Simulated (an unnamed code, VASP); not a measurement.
AlP in VASP and in the unnamed code

INCAR

```
PREC     = Accurate       # precision mode
ENCUT    = 500            # plane-wave cutoff, eV
EDIFF    = 1E-6           # SCF threshold, eV
ISMEAR   = -1             # smearing method
SIGMA    = 0.05           # smearing width, eV
LREAL    = False          # projectors in reciprocal space
LASPH    = True           # aspherical terms in the spheres
NELM     = 120            # most SCF steps
ALGO     = Normal         # electronic algorithm
ISIF     = 2              # what is computed and relaxed
LWAVE    = False          # write WAVECAR
LCHARG   = False          # write CHGCAR
GGA      = PS             # functional
NBANDS   = 11             # bands
GGA_COMPAT= False
```

The input KPOINTS:

```
Automatic mesh
0
Gamma
  8 8 8
```

The input POSCAR:

```
AlP
1.0
    0.0000000000      2.6886644034      2.6886644034
    2.6886644034      0.0000000000      2.6886644034
    2.6886644034      2.6886644034      0.0000000000
P Al
1 1
Direct
    0.7500000000      0.7500000000      0.7500000000
    0.0000000000      0.0000000000      0.0000000000
```

The input input.yaml:

```yaml
crystal:
  lattice:
    - [0.0, 2.6886644034, 2.6886644034]
    - [2.6886644034, 0.0, 2.6886644034]
    - [2.6886644034, 2.6886644034, 0.0]
  atoms:
    - { symbol: P, position: [0.75, 0.75, 0.75] }
    - { symbol: Al, position: [0.0, 0.0, 0.0] }
kpoints:
  mp_grid: { grid: [8, 8, 8] }
scf:
  occupations: { method: fermi_dirac, width: 0.05 }
hamiltonian:
  xc: pbesol
  pseudopotentials: { kind: all_electron, lapw: { basis_error: 0.0005 } }
output:
  forces: true
  stress: true
  eigenvalues: true
```

Change from the starting cell: volume scaled by 0.96.

Alike in both runs: task single point; functional PBEsol; k mesh 8 × 8 × 8; occupations fermi-dirac, width 0.05 eV; no spin polarisation.

```csv
,VASP,unnamed code
version,VASP 6.6.1,unnamed code
potentials or method,"VASP PAW PBE potentials, release 64 (P, Al), cutoff 500 eV","all-electron LAPW, scalar-relativistic"
```

|  | VASP | unnamed code | unnamed code less VASP |
| --- | --- | --- | --- |
| gap on the k mesh at the Fermi level (eV) | 1.34 | 1.35 | +0.004 |
| least direct gap on the mesh (eV) | 3.56 | 3.57 | +0.004 |
| pressure (GPa) | 5.0 | 4.9 | -0.13 |

VASP's potentials were made for PBE, not for PBEsol. The unnamed code ran all-electron here, and VASP with PAW potentials.

Run times:

- unnamed code: 5.1 s of wall time on 1 thread of an Intel Xeon Platinum 8375C (Ice Lake), started by `dft run input.yaml --threads 1 --pin off --max-ram 3072MiB --backend cpu --events-out ev --progress --plain --runs-dir out`.

Each run was timed once on a shared host, so it is rough. A run may also have computed things that aren't shown. The unnamed code was a development build.
